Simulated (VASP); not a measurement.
Ta:

```
Ta
1.0
     2.90037    0.00000    0.00000
    -1.45019    2.51180    0.00000
     0.00000    0.00000    5.16627
Ta
2
Cartesian
  1.4502 0.8373 3.8747
  0.0000 1.6745 1.2916
```

This isn't the form of Ta at room conditions, which is bcc.

| Quantity | Value |
| --- | --- |
| Program | VASP 6.6.1 |
| Task | relaxation of volume and atoms at fixed shape |
| Functional | LDA |
| Potentials or basis | VASP PAW LDA potentials, release 64 (Ta_pv) |
| Cutoff | 500 eV |
| k mesh | 8 × 8 × 4 |
| Occupations | fermi-dirac, width 0.05 eV |
| Spin | no spin polarisation |

At the start: pressure -11.1 GPa; volume 18.82 Å³/atom.

**Question.** Where does the relaxation end?

**Answer.** Over 4 steps the energy falls by 37.9 meV/atom and the volume is 17.78 Å³/atom (-5.5 %); space group P6_3/mmc (No. 194, to 0.1 Å) before and after.

The path:
```
step  energy change (eV)  largest force (eV/Å)  pressure (GPa)  volume (Å³)
   1              0.0000                0.0000          -11.07        37.64
   2              0.4021                0.0000           37.56        30.99
   3             -0.0756                0.0000           -0.54        35.63
   4             -0.0757                0.0000           -0.06        35.55
```

Final structure:
```
CELL_PARAMETERS angstrom
2.84585 0.00000 0.00000
-1.42292 2.46458 0.00000
0.00000 0.00000 5.06916
ATOMIC_POSITIONS crystal
Ta 0.66667 0.33333 0.75000
Ta 0.33333 0.66667 0.25000
```

Time and hardware: the LDA cell relaxation behind this (2 atoms in its input) needed 38 s of wall time on one MPI rank of Intel Xeon (Emerald Rapids). Launch command: `mpirun -np 1 vasp_std > vasp.out`. The host was shared with other jobs, which can slow a run.
